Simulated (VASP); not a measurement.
# Nb3C5 (Cmmm) in VASP: single point with PBE

Aim: the single point of Nb3C5 with PBE.

All numbers are computed with VASP 6.6.1; they aren't measurements. Logs are shortened: lines on timing, memory, paths and dates and some standing lists are left out, and cuts for length are marked.

## (1) The cell of the first run

The structure is orthorhombic, space group Cmmm (No. 65). The conventional cell has a = 5.220 Å, b = 7.324 Å, c = 4.180 Å, α = 90.00°, β = 90.00°, γ = 90.00°. Within 2.9 Å of Nb (site symmetry mmm) lie 10 C at 2.21 to 2.61 Å. Within 3.1 Å of Nb (site symmetry m2m) lie 10 C at 2.35 to 2.51 Å and 5 Nb at 2.75 to 3.08 Å. C (site symmetry mmm) has 8 C at 2.25 to 2.82 Å and 6 Nb at 2.51 to 2.61 Å within 3.0 Å. Within 3.0 Å of C (site symmetry 2/m) lie 6 Nb at 2.25 to 2.50 Å and 8 C at 2.25 to 2.84 Å. Within 1.9 Å of C (site symmetry 2mm) lie 1 C at 1.44 Å.

The cell was generated, and may not be a known phase.

## (2) Single point, PBE

Input file INCAR:

```
SYSTEM = Nb3C5
PREC     = Accurate       ! precision mode
ENCUT    = 600            ! plane-wave cutoff, eV
EDIFF    = 1E-6           ! SCF threshold, eV
ISMEAR   = 0              ! smearing method
SIGMA    = 0.2            ! smearing width, eV
LREAL    = .False.        ! projectors in reciprocal space
LASPH    = .True.         ! aspherical terms in the spheres
NELM     = 120            ! most SCF steps
ALGO     = Normal         ! electronic algorithm
ISIF     = 2              ! what is computed and relaxed
LWAVE    = .False.        ! write WAVECAR
LCHARG   = .False.        ! write CHGCAR
GGA      = PE             ! functional
NBANDS   = 40             ! bands
GGA_COMPAT= .False.
```

Input file KPOINTS:

```
regular mesh
0
Gamma
  3 3 4
  0 0 0
```

Input file POSCAR:

```
Nb3C5
1.0
    2.6101650593     -3.6619764838      0.0000000000
    2.6101650593      3.6619764838      0.0000000000
    0.0000000000      0.0000000000      4.1798856597
Nb C
3 5
Direct
    0.5000000000      0.5000000000      0.0000000000
    0.8095764429      0.1904235571      0.5000000000
    0.1904235571      0.8095764429      0.5000000000
    0.0000000000      0.0000000000      0.0000000000
    0.0000000000      0.5000000000      0.0000000000
    0.5000000000      0.0000000000      0.0000000000
    0.3617129669      0.3617129669      0.5000000000
    0.6382870331      0.6382870331      0.5000000000
```

Potentials or basis: VASP PAW PBE potentials, release 64 (Nb_sv, C).

Command:

```bash
> cat potpaw_PBE.64/Nb_sv/POTCAR potpaw_PBE.64/C/POTCAR > POTCAR
> mpirun -np 1 vasp_std > vasp.out
```

OUTCAR:

```text
SYSTEM = Nb3C5
   PREC = Accurate
   ENCUT = 600
   EDIFF = 1E-6
   ISMEAR = 0
   LREAL = .False.
   LASPH = .True.
   NELM = 120
   ISIF = 2
   GGA = PE

 ion  position               nearest neighbor table
   1  0.500  0.500  0.000-   7 2.21   8 2.21   7 2.21   8 2.21   5 2.25   6 2.25   6 2.25   5 2.25

   2  0.810  0.190  0.500-   7 2.35   8 2.35   8 2.38   7 2.38   6 2.50   5 2.50   6 2.50   5 2.50
                             4 2.51   4 2.51   3 2.75   3 2.75   3 2.79
   3  0.190  0.810  0.500-   7 2.35   8 2.35   8 2.38   7 2.38   6 2.50   5 2.50   6 2.50   5 2.50
                             4 2.51   4 2.51   2 2.75   2 2.75   2 2.79
   4  0.000  0.000  0.000-   2 2.51   3 2.51   2 2.51   3 2.51
   5  0.000  0.500  0.000-   1 2.25   1 2.25   3 2.50   2 2.50   3 2.50   2 2.50
   6  0.500  0.000  0.000-   1 2.25   1 2.25   3 2.50   2 2.50   3 2.50   2 2.50
   7  0.362  0.362  0.500-   8 1.44   1 2.21   1 2.21   3 2.35   2 2.35   2 2.38   3 2.38
   8  0.638  0.638  0.500-   7 1.44   1 2.21   1 2.21   2 2.35   3 2.35   2 2.38   3 2.38

  LATTYP: Found a base centered orthorhombic cell.
 ALAT       =     5.2203301186
 B/A-ratio  =     1.4029673988
 C/A-ratio  =     0.8006937425

  Lattice vectors:

 A1 = (   2.6101650593,  -3.6619764838,   0.0000000000)
 A2 = (   2.6101650593,   3.6619764838,   0.0000000000)
 A3 = (   0.0000000000,   0.0000000000,   4.1798856597)

Analysis of symmetry for initial positions (statically):
=====================================================================
 Subroutine PRICEL returns:
 Original cell was already a primitive cell.

 Routine SETGRP: Setting up the symmetry group for a
 base centered orthorhombic supercell.

 Subroutine GETGRP returns: Found  8 space group operations
 (whereof  8 operations were pure point group operations)
 out of a pool of  8 trial point group operations.

The static configuration has the point symmetry D_2h.

Analysis of symmetry for dynamics (positions and initial velocities):
=====================================================================
 Subroutine PRICEL returns:
 Original cell was already a primitive cell.

 Routine SETGRP: Setting up the symmetry group for a
 base centered orthorhombic supercell.

 Subroutine GETGRP returns: Found  8 space group operations
 (whereof  8 operations were pure point group operations)
 out of a pool of  8 trial point group operations.

The dynamic configuration has the point symmetry D_2h.

 Subroutine INISYM returns: Found  8 space group operations
 (whereof  8 operations are pure point group operations),
 and found     1 'primitive' translations

----------------------------------------------------------------------------------------

                                     Primitive cell

  volume of cell :      79.9057

  direct lattice vectors                    reciprocal lattice vectors
     2.610165059 -3.661976484  0.000000000     0.191558767 -0.136538288  0.000000000
     2.610165059  3.661976484  0.000000000     0.191558767  0.136538288  0.000000000
     0.000000000  0.000000000  4.179885660     0.000000000  0.000000000  0.239240994

  length of vectors
     4.497002713  4.497002713  4.179885660     0.235239166  0.235239166  0.239240994

  position of ions in fractional coordinates (direct lattice)
     0.500000000  0.500000000  0.000000000
     0.809576443  0.190423557  0.500000000
     0.190423557  0.809576443  0.500000000
     0.000000000  0.000000000  0.000000000
     0.000000000  0.500000000  0.000000000
     0.500000000  0.000000000  0.000000000
     0.361712967  0.361712967  0.500000000
     0.638287033  0.638287033  0.500000000

  ion indices of the primitive-cell ions
   primitive index   ion index
                 1           1
                 2           2
                 3           3
                 4           4
                 5           5
                 6           6
                 7           7
                 8           8

----------------------------------------------------------------------------------------

 KPOINTS: regular mesh

Automatic generation of k-mesh.
 Grid dimensions read from file:
 generate k-points for:    3    3    4

 Generating k-lattice:

  Cartesian coordinates                     Fractional coordinates (reciprocal lattice)
     0.063852922 -0.045512763  0.000000000     0.333333333  0.000000000  0.000000000
     0.063852922  0.045512763  0.000000000     0.000000000  0.333333333  0.000000000
     0.000000000  0.000000000  0.059810248     0.000000000  0.000000000  0.250000000

  Length of vectors
     0.078413055  0.078413055  0.059810248

  Shift w.r.t. Gamma in fractional coordinates (k-lattice)
     0.000000000  0.000000000  0.000000000

 Subroutine IBZKPT returns following result:
 ===========================================

 Found     12 irreducible k-points:

 Following reciprocal coordinates:
            Coordinates               Weight
  0.000000  0.000000  0.000000      1.000000
  0.333333  0.000000  0.000000      4.000000
  0.333333  0.333333  0.000000      2.000000
 -0.333333  0.333333  0.000000      2.000000
  0.000000  0.000000  0.250000      2.000000
  0.333333  0.000000  0.250000      8.000000
  0.333333  0.333333  0.250000      4.000000
 -0.333333  0.333333  0.250000      4.000000
  0.000000  0.000000  0.500000      1.000000
  0.333333  0.000000  0.500000      4.000000
  0.333333  0.333333  0.500000      2.000000
 -0.333333  0.333333  0.500000      2.000000
   k-points           NKPTS =     12   k-points in BZ     NKDIM =     12   number of bands    NBANDS=     40
   number of dos      NEDOS =    301   number of ions     NIONS =      8
   total plane-waves  NPLWV =  46656
   dimension x,y,z NGX =    36 NGY =   36 NGZ =   36
   dimension x,y,z NGXF=    72 NGYF=   72 NGZF=   72
   ions per type =               3   5
   NGX,Y,Z   is equivalent  to a cutoff of  13.31, 13.31, 14.32 a.u.
   NGXF,Y,Z  is equivalent  to a cutoff of  26.62, 26.62, 28.64 a.u.
 SYSTEM =  Nb3C5
   PREC   = accura    normal or accurate (medium, high low for compatibility)
   ISTART =      0    job   : 0-new  1-cont  2-samecut
   ICHARG =      2    charge: 1-file 2-atom 10-const
   ISPIN  =      1    spin polarized calculation?
   LNONCOLLINEAR =      F non collinear calculations
   LSORBIT =      F    spin-orbit coupling
   LASPH  =      T    aspherical Exc in radial PAW
   ENCUT  =  600.0 eV  44.10 Ry    6.64 a.u.   8.98  8.98  8.35*2*pi/ulx,y,z
   NELM   =    120;   NELMIN=  2; NELMDL= -5     # of ELM steps
   EDIFF  = 0.1E-05   stopping-criterion for ELM
   LREAL  =      F    real-space projection
   EDIFFG = 0.1E-04   stopping-criterion for IOM
   NSW    =      0    number of steps for IOM
   IBRION =     -1    ionic relax: 0-MD 1-quasi-New 2-CG
   NFREE  =      0    steps in history (QN), initial steepest desc. (CG)
   ISIF   =      2    stress and relaxation
   ISYM   =      2    0-nonsym 1-usesym 2-fastsym
   POTIM  = 0.5000    time-step for ionic-motion
   TEBEG  =    0.0;   TEEND  =   0.0 temperature during run
   PSTRESS=    0.0 pullay stress
   NELECT =      59.0000    total number of electrons
   NUPDOWN=      -1.0000    fix difference up-down
   EMIN   =  10.00;   EMAX   =-10.00  energy-range for DOS
   EFERMI =   0.00;   METHOD = LEGACY
   ISMEAR =     0;   SIGMA  =   0.20  broadening in eV -4-tet -1-fermi 0-gaus
   EFERMI_NEDOS =   21; number of points for ismear=-14 and -15
   IALGO  =     38    algorithm
   IMIX   =      4    mixing-type and parameters
     AMIX     =   0.40;   BMIX     =  1.00
     AMIX_MAG =   1.60;   BMIX_MAG =  1.00
  volume/ion in A,a.u.               =       9.99        67.40
  Fermi-wavevector in a.u.,A,eV,Ry     =   1.479675  2.796179 29.789094  2.189437
  Thomas-Fermi vector in A             =   2.593803
   LORBIT       =      0    0 simple, 1 ext, 2 COOP (PROOUT), +10 PAW based schemes
   GGA     = PE    functional components
   LHFCALC =     F    Hartree Fock is set to
   AEXX    =    0.0000 exact exchange contribution
   IVDW    =     0    specifies the selected vdW correction
   LEPSILON=     F    determine dielectric tensor
   LRPA    =     F    only Hartree local field effects (RPA)
 non-spin polarized calculation
 Gauss-broadening in eV      SIGMA  =   0.20
  energy-cutoff  :      600.00
  volume of cell :       79.91
 maximum number of plane-waves:      2692
   NGX = 17   NGY = 17   NGZ = 17

 number of electron      58.9999999 magnetization

 Free energy of the ion-electron system (eV)
  ---------------------------------------------------
  ext. energy  EPLUGINS =         0.00000000
  ---------------------------------------------------
  free energy    TOTEN  =       -69.94934737 eV

  energy without entropy =      -69.90027332  energy(sigma->0) =      -69.92481035

 E-fermi :  11.8031     XC(G=0): -13.1181

 val. band max:       11.7877351843   @ k =   0.0000   0.0000   0.0000
 cond. band min:      11.9002905013   @ k =   0.3333   0.3333   0.5000
 fundamental gap:      0.1125553170
 Fermi energy:        11.8030514547

 k-point     1 :       0.0000    0.0000    0.0000
  band No.  band energies     occupation
      1     -44.0484      2.00000
      2     -43.8148      2.00000
      3     -43.5010      2.00000
      4     -20.5162      2.00000
      5     -20.3416      2.00000
      6     -20.2584      2.00000
[... 32 lines left out ...]
     39      16.1682      0.00000
     40      16.2135      0.00000

 k-point     2 :       0.3333    0.0000    0.0000
  band No.  band energies     occupation
      1     -43.9972      2.00000
      2     -43.8671      2.00000
      3     -43.5013      2.00000
      4     -20.4718      2.00000
      5     -20.2937      2.00000
      6     -20.1759      2.00000
[... 419 lines left out ...]
     39      15.1650      0.00000
     40      15.8549      0.00000

 k-point    12 :      -0.3333    0.3333    0.5000
  band No.  band energies     occupation
      1     -43.9991      2.00000
      2     -43.8595      2.00000
      3     -43.5031      2.00000
      4     -20.5773      2.00000
      5     -20.4398      2.00000
      6     -20.2660      2.00000
[... 32 lines left out ...]
     39      14.8409      0.00000
     40      16.2854      0.00000

------------------------ aborting loop because EDIFF is reached ----------------------------------------

  FORCE on cell =-STRESS in cart. coord.  units (eV):
  Direction    XX          YY          ZZ          XY          YZ          ZX
  --------------------------------------------------------------------------------------
  -------------------------------------------------------------------------------------
  Total       -0.0577199     -0.3070044     -0.2842547     -0.0000000      0.0000000      0.0000000
  in kB       -1.1573322     -6.1556981     -5.6995470     -0.0000000      0.0000000      0.0000000
  external PRESSURE =      -4.3375257 kB  Pullay stress =       0.0000000 kB

 VOLUME and BASIS-vectors are now :
 -----------------------------------------------------------------------------
  energy-cutoff  :      600.00
  volume of cell :       79.91
      direct lattice vectors                 reciprocal lattice vectors
     2.610165059 -3.661976484  0.000000000     0.191558767 -0.136538288  0.000000000
     2.610165059  3.661976484  0.000000000     0.191558767  0.136538288  0.000000000
     0.000000000  0.000000000  4.179885660     0.000000000  0.000000000  0.239240994

 POSITION                                       TOTAL-FORCE (eV/Angst)
 -----------------------------------------------------------------------------------
      2.61017      0.00000      0.00000        -0.000000     -0.000000      0.000000
      2.61017     -2.26732      2.08994        -0.000000      0.012709      0.000000
      2.61017      2.26732      2.08994        -0.000000     -0.012709      0.000000
      0.00000      0.00000      0.00000        -0.000000      0.000000      0.000000
      1.30508      1.83099      0.00000        -0.000000      0.000000      0.000000
      1.30508     -1.83099      0.00000        -0.000000     -0.000000      0.000000
      1.88826      0.00000      2.08994        -0.125052      0.000000      0.000000
      3.33207      0.00000      2.08994         0.125052      0.000000      0.000000
 -----------------------------------------------------------------------------------
    total drift:                                0.000000     -0.000000      0.000000

  FREE ENERGIE OF THE ION-ELECTRON SYSTEM (eV)
  ---------------------------------------------------
  free  energy   TOTEN  =       -69.9493473693 eV

  energy  without entropy=      -69.9002733208  energy(sigma->0) =      -69.92481035
```

Run time: 56 s. Hardware: 1 thread of Intel Xeon 8481C, shared host; peak memory 0.22 GiB.

Results:

* Free energy: -69.9493 eV
* Pressure: -0.4 GPa
* Largest force: 0.125 eV/Å
* Band gap on the k mesh: zero (an odd number of electrons rules out a gap without spin polarisation)

Forces in eV/Å, atoms in the order of the input:
```
Nb   0.000  0.000  0.000
Nb   0.000  0.013  0.000
Nb   0.000 -0.013  0.000
C    0.000  0.000  0.000
C    0.000  0.000  0.000
C    0.000  0.000  0.000
C   -0.125  0.000  0.000
C    0.125  0.000  0.000
```

Caveat: the k points lie up to 0.49 Å⁻¹ apart, too coarse for converged energies and pressures of a metal; an odd number of electrons without spin polarisation forces a metal; a magnetic or distorted state may lie lower.

The gap in the log of VASP goes by the Fermi energy; the results here count the filled bands.